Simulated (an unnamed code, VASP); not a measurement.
Given: the input of a run of VASP 6.6.1 on TiTe.

The input POSCAR:

```
TiTe
1.0
    0.0000000000      3.0500668100      3.0500668100
    3.0500668100      0.0000000000      3.0500668100
    3.0500668100      3.0500668100      0.0000000000
Ti Te
1 1
Direct
    0.5000000000      0.5000000000      0.5000000000
    0.0000000000      0.0000000000      0.0000000000
```

File INCAR.step1:

```
PREC = Accurate ; ENCUT = 550
ISMEAR = -1 ; SIGMA = 0.05
LREAL = F ; LASPH = T
NELM = 120 ; GGA = PE
ALGO = Normal ; EDIFF = 1E-5
LWAVE = T ; LCHARG = F
GGA_COMPAT = F ; IBRION = 2
ISIF = 3 ; EDIFFG = -0.005
NELMIN = 4 ; NSW = 100
```

The input INCAR.step2:

```
PREC = Accurate ; ENCUT = 550
EDIFF = 1E-7 ; ISMEAR = -1
SIGMA = 0.05 ; LREAL = F
LASPH = T ; NELM = 120
ALGO = Normal ; ISIF = 3
LWAVE = F ; LCHARG = F
METAGGA = R2SCAN ; LMIXTAU = T
IBRION = 2 ; NSW = 60
EDIFFG = -0.01 ; ISTART = 1
GGA_COMPAT = F ; NELMIN = 4
```

File KPOINTS:

```
regular mesh
0
Gamma
  8 8 8
```

Potentials or basis: VASP PAW PBE potentials, release 64 (Ti_sv, Te).

The run is started by

```console
$ cat potpaw_PBE.64/Ti_sv/POTCAR potpaw_PBE.64/Te/POTCAR > POTCAR
$ cp INCAR.step1 INCAR
$ mpirun -np 1 vasp_std > vasp.out
$ cp INCAR.step2 INCAR
$ mpirun -np 1 vasp_std > vasp.out
```

Question: Set up the same calculation for the unnamed code. Potentials there: unnamed-code PAW.

Answer: As run (the cutoff follows the program's own potentials):

File input.yaml:

```yaml
crystal:
  lattice:
    - [0.0, 3.05006681, 3.05006681]
    - [3.05006681, 0.0, 3.05006681]
    - [3.05006681, 3.05006681, 0.0]
  atoms:
    - { symbol: Ti, position: [0.5, 0.5, 0.5] }
    - { symbol: Te, position: [0.0, 0.0, 0.0] }
hamiltonian:
  xc: r2scan
  pseudopotentials: { kind: paw }
kpoints:
  mp_grid: { grid: [8, 8, 8] }
scf:
  occupations: { method: fermi_dirac, width: 0.05 }
output:
  forces: true
  stress: true
  eigenvalues: true
relax:
  f_tol: 0.01
  max_steps: 40
  cell: { stress_tol: 0.05 }
```

Potentials or basis: unnamed-code PAW.

Run with:

```sh
$ dft run input.yaml --threads 2 --pin off --max-ram 5632MiB --backend cpu --events-out ev --progress --plain --runs-dir out
```

Both were run:

|  | VASP | unnamed code | unnamed code less VASP |
| --- | --- | --- | --- |
| gap on the k mesh at the Fermi level, each at its own relaxed structure (eV) | none | none | - |
| relaxed volume (Å³/atom) | 22.51 | 22.45 | -0.055 |
| relaxed cell length with the largest relative difference (Å) | 3.993 | 3.990 | -0.0033 |

VASP's potentials were made for PBE, not for r2SCAN. A gap of «none» marks a metal or a gap that the smearing closes. VASP's potentials hold 18 valence electrons a cell and the unnamed code's 28, so a difference there can come from the potentials and not from the codes.

Spin-orbit coupling is off throughout. Noted on VASP's run: the volume moved by over 15 %; too few bands were computed for a metal, which touches its energy and stress. Noted on the unnamed code's run: the volume moved by over 15 %; the plane-wave basis is chosen anew once the cell has moved, so the energies of steps on either side of that aren't comparable.

Cost of the runs:

|  | VASP | unnamed code |
| --- | --- | --- |
| wall time | not given | 19 s |
| run on | 1 core | 2 threads |
| processor | Intel Xeon Platinum 8488C (Sapphire Rapids) | Intel Xeon Platinum 8259CL (Skylake/Cascade Lake) |
| launch command | `mpirun -np 1 vasp_std > vasp.out` | `dft run input.yaml --threads 2 --pin off --max-ram 5632MiB --backend cpu --events-out ev --progress --plain --runs-dir out` |

Each time is that of a single run on a shared host, so it is rough. The unnamed code's time covers its whole relaxation, of 8 steps. The unnamed code was a development build.
